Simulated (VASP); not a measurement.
# Li6Ta2Re (F-43m) in VASP: single point with PBE

Aim: the single point of Li6Ta2Re with PBE.

Everything below comes from runs of VASP 6.6.1. Logs are shortened: lines on timing, memory, paths and dates and some standing lists are left out, and cuts for length are marked.

### 1 The cell of the first run

It takes space group F-43m (No. 216, cubic). Conventional cell: a = 7.868 Å, b = 7.868 Å, c = 7.868 Å, α = 90.00°, β = 90.00°, γ = 90.00°. Within 2.6 Å of Li (site symmetry 2mm) lie 2 Ta at 1.93 to 2.00 Å. Ta (site symmetry -43m) has 6 Li at 2.00 Å within 2.6 Å. Within 2.6 Å of Ta (site symmetry -43m) lie 6 Li at 1.93 Å. Within 3.7 Å of Re (site symmetry -43m) lie 12 Li at 2.78 Å and 8 Ta at 3.41 Å.

The cell was generated, and may not be a known phase.

### 2 Single point, PBE

Input file INCAR:

```
PREC = Accurate
ENCUT = 1000
EDIFF = 1E-6
ISMEAR = 0
SIGMA = 0.1
LREAL = False
LASPH = True
NELM = 300
ALGO = All
ISIF = 2
LWAVE = False
LCHARG = False
GGA = PE
NBANDS = 34
GGA_COMPAT = False
ISEARCH = 1
KPAR = 4
```

Input file KPOINTS:

```
Automatic mesh
0
Gamma
  4 4 4
```

Input file POSCAR:

```
Li6Ta2Re
1.0
    0.0000000000      3.9339798100      3.9339798100
    3.9339798100      0.0000000000      3.9339798100
    3.9339798100      3.9339798100      0.0000000000
Li Ta Re
6 2 1
Direct
    0.0041117800      0.4958882200      0.4958882200
    0.4958882200      0.0041117800      0.0041117800
    0.4958882200      0.0041117800      0.4958882200
    0.0041117800      0.4958882200      0.0041117800
    0.4958882200      0.4958882200      0.0041117800
    0.0041117800      0.0041117800      0.4958882200
    0.7500000000      0.7500000000      0.7500000000
    0.2500000000      0.2500000000      0.2500000000
    0.0000000000      0.0000000000      0.0000000000
```

Potentials or basis: VASP PAW PBE potentials, release 64 (Li_sv, Ta_pv, Re).

Launch:

```console
> cat potpaw_PBE.64/Li_sv/POTCAR potpaw_PBE.64/Ta_pv/POTCAR potpaw_PBE.64/Re/POTCAR > POTCAR
> mpirun -np 4 vasp_std > vasp.out
```

OUTCAR:

```text
PREC = Accurate
   ENCUT = 1000
   EDIFF = 1E-6
   ISMEAR = 0
   LREAL = False
   LASPH = True
   NELM = 300
   ISIF = 2
   GGA = PE

 ion  position               nearest neighbor table
   1  0.004  0.496  0.496-   8 1.93   7 2.00   9 2.78   9 2.78
   2  0.496  0.004  0.004-   8 1.93   7 2.00   9 2.78   9 2.78
   3  0.496  0.004  0.496-   8 1.93   7 2.00   9 2.78   9 2.78
   4  0.004  0.496  0.004-   8 1.93   7 2.00   9 2.78   9 2.78
   5  0.496  0.496  0.004-   8 1.93   7 2.00   9 2.78   9 2.78
   6  0.004  0.004  0.496-   8 1.93   7 2.00   9 2.78   9 2.78
   7  0.750  0.750  0.750-   1 2.00   2 2.00   3 2.00   4 2.00   5 2.00   6 2.00   9 3.41   9 3.41
                             9 3.41   9 3.41
   8  0.250  0.250  0.250-   1 1.93   2 1.93   3 1.93   4 1.93   5 1.93   6 1.93   9 3.41   9 3.41
                             9 3.41   9 3.41
   9  0.000  0.000  0.000-   6 2.78   6 2.78   5 2.78   5 2.78   3 2.78   4 2.78   1 2.78   4 2.78
                             2 2.78   2 2.78   3 2.78   1 2.78   7 3.41   8 3.41   8 3.41   7 3.41

  LATTYP: Found a face centered cubic cell.
 ALAT       =     7.8679596200

  Lattice vectors:

 A1 = (   0.0000000000,   3.9339798100,   3.9339798100)
 A2 = (   3.9339798100,   0.0000000000,   3.9339798100)
 A3 = (   3.9339798100,   3.9339798100,   0.0000000000)

Analysis of symmetry for initial positions (statically):
=====================================================================
 Subroutine PRICEL returns:
 Original cell was already a primitive cell.

 Routine SETGRP: Setting up the symmetry group for a
 face centered cubic supercell.

 Subroutine GETGRP returns: Found 24 space group operations
 (whereof 24 operations were pure point group operations)
 out of a pool of 48 trial point group operations.

The static configuration has the point symmetry T_d .

Analysis of symmetry for dynamics (positions and initial velocities):
=====================================================================
 Subroutine PRICEL returns:
 Original cell was already a primitive cell.

 Routine SETGRP: Setting up the symmetry group for a
 face centered cubic supercell.

 Subroutine GETGRP returns: Found 24 space group operations
 (whereof 24 operations were pure point group operations)
 out of a pool of 48 trial point group operations.

The dynamic configuration has the point symmetry T_d .

[... 99 lines left out ...]
   IBRION =     -1    ionic relax: 0-MD 1-quasi-New 2-CG
   NFREE  =      0    steps in history (QN), initial steepest desc. (CG)
   ISIF   =      2    stress and relaxation
   ISYM   =      2    0-nonsym 1-usesym 2-fastsym
   POTIM  = 0.5000    time-step for ionic-motion
   TEBEG  =    0.0;   TEEND  =   0.0 temperature during run
   PSTRESS=    0.0 pullay stress
   NELECT =      47.0000    total number of electrons
   NUPDOWN=      -1.0000    fix difference up-down
   EMIN   =  10.00;   EMAX   =-10.00  energy-range for DOS
   EFERMI =   0.00;   METHOD = LEGACY
   ISMEAR =     0;   SIGMA  =   0.10  broadening in eV -4-tet -1-fermi 0-gaus
   EFERMI_NEDOS =   21; number of points for ismear=-14 and -15
   IALGO  =     58    algorithm
   IMIX   =      4    mixing-type and parameters
     AMIX     =   0.40;   BMIX     =  1.00
     AMIX_MAG =   1.60;   BMIX_MAG =  1.00
  volume/ion in A,a.u.               =      13.53        91.30
  Fermi-wavevector in a.u.,A,eV,Ry     =   1.191970  2.252497 19.331055  1.420792
  Thomas-Fermi vector in A             =   2.328019
   LORBIT       =      0    0 simple, 1 ext, 2 COOP (PROOUT), +10 PAW based schemes
   GGA     = PE    functional components
   LHFCALC =     F    Hartree Fock is set to
   AEXX    =    0.0000 exact exchange contribution
   IVDW    =     0    specifies the selected vdW correction
   LEPSILON=     F    determine dielectric tensor
   LRPA    =     F    only Hartree local field effects (RPA)
 non-spin polarized calculation
 Gauss-broadening in eV      SIGMA  =   0.10
  energy-cutoff  :     1000.00
  volume of cell :      121.77
 maximum number of plane-waves:      8801
 NGX is ok and might be reduce to    60

 number of electron      47.0000007 magnetization

 Free energy of the ion-electron system (eV)
  ---------------------------------------------------
  ext. energy  EPLUGINS =         0.00000000
  ---------------------------------------------------
  free energy    TOTEN  =       -19.92309112 eV

  energy without entropy =      -19.88769255  energy(sigma->0) =      -19.90539184

 E-fermi :   3.4756     XC(G=0): -10.1593

 val. band max:        3.4370473556   @ k =   0.2500   0.2500   0.0000
 cond. band min:       3.4763032407   @ k =  -0.2500   0.5000   0.2500
 fundamental gap:      0.0392558851
 Fermi energy:         3.4756221253

 k-point     1 :       0.0000    0.0000    0.0000
  band No.  band energies     occupation
      1     -43.1453      2.00000
      2     -43.1453      2.00000
      3     -43.1453      2.00000
      4     -43.0799      2.00000
      5     -43.0641      2.00000
      6     -43.0641      2.00000
[... 285 lines left out ...]
     33       7.0745      0.00000
     34       9.3786      0.00000

------------------------ aborting loop because EDIFF is reached ----------------------------------------

  FORCE on cell =-STRESS in cart. coord.  units (eV):
  Direction    XX          YY          ZZ          XY          YZ          ZX
  --------------------------------------------------------------------------------------
  -------------------------------------------------------------------------------------
  Total       23.6342739     23.6342739     23.6342739     -0.0000000     -0.0000000      0.0000000
  in kB      310.9757124    310.9757124    310.9757124     -0.0000000     -0.0000000      0.0000000
  external PRESSURE =     310.9757124 kB  Pullay stress =       0.0000000 kB

 VOLUME and BASIS-vectors are now :
 -----------------------------------------------------------------------------
  energy-cutoff  :     1000.00
  volume of cell :      121.77
      direct lattice vectors                 reciprocal lattice vectors
     0.000000000  3.933979810  3.933979810    -0.127097754  0.127097754  0.127097754
     3.933979810  0.000000000  3.933979810     0.127097754 -0.127097754  0.127097754
     3.933979810  3.933979810  0.000000000     0.127097754  0.127097754 -0.127097754

 POSITION                                       TOTAL-FORCE (eV/Angst)
 -----------------------------------------------------------------------------------
      3.90163      1.96699      1.96699         0.762488     -0.000000     -0.000000
      0.03235      1.96699      1.96699        -0.762488     -0.000000     -0.000000
      1.96699      3.90163      1.96699        -0.000000      0.762488     -0.000000
      1.96699      0.03235      1.96699        -0.000000     -0.762488     -0.000000
      1.96699      1.96699      3.90163        -0.000000     -0.000000      0.762488
      1.96699      1.96699      0.03235        -0.000000     -0.000000     -0.762488
      5.90097      5.90097      5.90097        -0.000000     -0.000000     -0.000000
      1.96699      1.96699      1.96699        -0.000000     -0.000000     -0.000000
      0.00000      0.00000      0.00000        -0.000000     -0.000000     -0.000000
 -----------------------------------------------------------------------------------
    total drift:                                0.000000      0.000000      0.000000

  FREE ENERGIE OF THE ION-ELECTRON SYSTEM (eV)
  ---------------------------------------------------
  free  energy   TOTEN  =       -19.9230911205 eV

  energy  without entropy=      -19.8876901685  energy(sigma->0) =      -19.90539064
```

OSZICAR:

```text
N       E                     dE             d eps       ncg     rms           ort
DAV:   1     0.524142733788E+03    0.52414E+03   -0.34092E+04   272   0.248E+03
DAV:   2     0.290049226132E+02   -0.49514E+03   -0.47258E+03   272   0.701E+02
DAV:   3    -0.125318489852E+02   -0.41537E+02   -0.38099E+02   272   0.162E+02
[... 12 lines left out ...]
CGA:  63    -0.199230855634E+02   -0.26109E-05   -0.26585E-05   272   0.507E-05  -0.418E-06
CGA:  64    -0.199230870649E+02   -0.15015E-05   -0.15233E-05   272   0.718E-05  -0.309E-06
CGA:  65    -0.199230882081E+02   -0.11431E-05   -0.11081E-05   272   0.555E-05  -0.382E-06
CGA:  66    -0.199230892320E+02   -0.10240E-05   -0.10066E-05   272   0.509E-05  -0.316E-06
CGA:  67    -0.199230902745E+02   -0.10425E-05   -0.10389E-05   272   0.266E-05  -0.155E-06
CGA:  68    -0.199230911205E+02   -0.84592E-06   -0.82828E-06   272   0.236E-05   0.217E-06
   1 F= -.19923091E+02 E0= -.19905391E+02  d E =-.354010E-01
```

It took 5.9 min on 4 MPI ranks of Intel Xeon Platinum 8259CL at 2.50GHz (Skylake/Cascade Lake), shared host; peak memory 0.63 GiB.

Results:

- Free energy: -19.9231 eV
- Pressure: 31.1 GPa
- Largest force: 0.762 eV/Å
- Band gap on the k mesh: zero (an odd number of electrons rules out a gap without spin polarisation)

Forces on the atoms (eV/Å):
```
Li   0.762  0.000  0.000
Li  -0.762  0.000  0.000
Li   0.000  0.762  0.000
Li   0.000 -0.762  0.000
Li   0.000  0.000  0.762
Li   0.000  0.000 -0.762
Ta   0.000  0.000  0.000
Ta   0.000  0.000  0.000
Re   0.000  0.000  0.000
```

Caveat: atoms lie so close that the PAW spheres overlap strongly, which falsifies energies and pressures; the cell stands under pressure; spin-orbit coupling is left out, which moves the levels of the heavy elements.

The gap in the log of VASP goes by the Fermi energy; the results here count the filled bands.